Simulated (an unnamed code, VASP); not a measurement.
## Two plane-wave programs on ZnSe

```
Zn Se
1.0
     0.00000    2.78368    2.78368
     2.78368    0.00000    2.78368
     2.78368    2.78368    0.00000
Zn Se
1 1
Direct
  0.00000 0.00000 0.00000
  0.25000 0.25000 0.25000
```

Alike in both runs: functional LDA; k mesh 8 × 8 × 8; occupations gaussian, width 0.02 eV; no spin polarisation.

The unnamed code relaxed the structure, and its values are those at the end. VASP's run is a single point on that final structure, the one shown.

|  | VASP | unnamed code |
| --- | --- | --- |
| version | VASP 6.6.1 | unnamed code |
| potentials or method | VASP PAW LDA potentials, release 64 (Zn, Se), cutoff 500 eV | scalar-relativistic, plane waves, PAW |
| valence electrons in the cell | 18 | 28 |

```csv
,VASP,unnamed code,unnamed code less VASP
gap on the k mesh at the Fermi level (eV),1.29,1.25,-0.044
least direct gap on the mesh (eV),1.29,1.25,-0.044
pressure (GPa),0.4,0.0,-0.37
```

LDA's correlation is that of Perdew and Zunger in VASP and of Perdew and Wang (1992) in the unnamed code. VASP's potentials hold 18 valence electrons a cell and the unnamed code's 28, so a difference there can come from the potentials and not from the codes.

Time and hardware:

|  | unnamed code | VASP |
| --- | --- | --- |
| wall time | 6.6 s | not given |
| run on | 4 threads | 1 core |
| processor | Intel Xeon Platinum 8259CL (Skylake/Cascade Lake) | Intel Xeon 8259CL |
| launch command | `dft run input.yaml --threads 4 --pin off --max-ram 10240MiB --backend cpu --events-out ev --progress --plain --runs-dir out` | `mpirun -np 1 vasp_std > vasp.out` |

Each run was timed once on a shared host, so it is rough. The unnamed code's time covers its whole relaxation, of 5 steps. The unnamed code was a development build. These times show the scale of the cost.
